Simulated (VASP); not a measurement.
Runs of VASP 6.6.1 on CmBi. The structure is that of space group Fm-3m (No. 225), or close to it. The cells are those of the table. 

```csv
task,cell,k mesh,cutoff (eV),k mesh for the DOS,occupations for the DOS,gap on the mesh (eV),pressure (GPa),moment (μB)
electric field gradients,"a = 4.475, b = 4.475, c = 4.385 Å, angles 60.7, 60.7, 61.3°, 2 atoms",11 × 11 × 11,400,-,-,none,3.1,6.99
electric field gradients,"a = 4.562 Å, angles 60.0°, 2 atoms",11 × 11 × 11,520,-,-,none,-0.2,(a)
single point,"a = 4.475 Å, angles 60.0°, 2 atoms",11 × 11 × 11,520,17 × 17 × 17,tetrahedron,-,-,6.99
electric field gradients,"a = 4.562 Å, angles 60.0°, 2 atoms",9 × 9 × 9,520,-,-,none,-0.2,6.99
single point,"a = 4.475 Å, angles 60.0°, 2 atoms",9 × 9 × 9,520,-,-,none,3.0,6.98
```

Alike in all rows: level PBE; potentials or basis VASP PAW PBE potentials, release 64 (Cm, Bi_d); spin collinear; smearing fermi-dirac 0.05 eV.

Q: Fill in the values left out.

A: (a) 7.00.

Caveats: the magnetic or orbital state may not be the lowest; spin-orbit coupling is left out, which moves the levels of the heavy elements; the cell stands under pressure (at least some runs).

A k mesh can miss the band edges, and the runs leave out spin-orbit coupling on Bi, Cm.

A gap of «none» marks levels without a gap at the run's occupations.

Cost: 5 timed runs behind this (inputs of 2 atoms) needed 5.2 to 31 min of wall time each (median 6.6 min), on one MPI rank of Intel Xeon 6975P-C (Granite Rapids) or Intel Xeon 8259CL. For example: PBE single point, 5.4 min. Launch command: `mpirun -np 1 vasp_std > vasp.out`. The hosts were shared, so the times are rough.
